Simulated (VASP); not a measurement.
Write the native input for VASP 6.6.1 that does the following.

* Task: single point
* Functional: r2SCAN
* Potentials or basis: VASP PAW PBE potentials, release 64 (Si, Te)
* Cutoff: 550 eV
* k mesh: 8 × 8 × 6
* Occupations: fermi-dirac, width 0.05 eV
* Spin: no spin polarisation
* Dipole correction: no
* Further INCAR settings: ALGO = Normal; EDIFF = 1e-06; NBANDS = 12

The system is SiTe.

```
Si Te
1.0
     3.71434    0.00000    0.00000
    -1.85717    3.21671    0.00000
     0.00000    0.00000    4.97637
Si Te
1 1
Direct
  0.00000 0.00000 0.50000
  0.00000 0.00000 0.00000
```

These files were run (other wordings do the same):

POSCAR

```
SiTe
1.0
    3.7143358800      0.0000000000      0.0000000000
   -1.8571679400      3.2167092300      0.0000000000
    0.0000000000      0.0000000000      4.9763725600
Si Te
1 1
Direct
    0.0000000000      0.0000000000      0.5000000000
    0.0000000000      0.0000000000      0.0000000000
```

INCAR.step1

```
SYSTEM = SiTe
ALGO = Normal
EDIFF = 1E-5
ENCUT = 550
GGA = PE
GGA_COMPAT = .False.
ISMEAR = -1
LASPH = .True.
LCHARG = .False.
LREAL = .False.
LWAVE = .True.
NBANDS = 12
NELM = 120
PREC = Accurate
SIGMA = 0.05
```

INCAR.step2

```
SYSTEM = SiTe
ALGO = Normal
EDIFF = 1E-6
ENCUT = 550
GGA_COMPAT = .False.
ISIF = 2
ISMEAR = -1
ISTART = 1
LASPH = .True.
LCHARG = .False.
LMIXTAU = .True.
LREAL = .False.
LWAVE = .False.
METAGGA = R2SCAN
NBANDS = 12
NELM = 120
PREC = Accurate
SIGMA = 0.05
```

KPOINTS

```
k-points
0
Gamma
  8 8 6
  0 0 0
```

Potentials or basis: VASP PAW PBE potentials, release 64 (Si, Te).

Command:

```console
$ cat potpaw_PBE.64/Si/POTCAR potpaw_PBE.64/Te/POTCAR > POTCAR
$ cp INCAR.step1 INCAR
$ mpirun -np 1 vasp_std > vasp.out
$ cp INCAR.step2 INCAR
$ mpirun -np 1 vasp_std > vasp.out
```

Results of the run:

```
Pressure               : -0.1 GPa
Band gap on the k mesh : zero (bands 5 and 6 overlap by 1.79 eV)
```

Caveat: the stress differs along the axes, from -2 to 3 GPa; the PAW data sets were made with another functional, which shifts forces and pressure a little; spin-orbit coupling is left out, which moves the levels of the heavy elements.

Run time: 2.9 min on 1 thread of Intel Xeon 8481C, with other jobs on the host, peak memory 0.19 GiB.
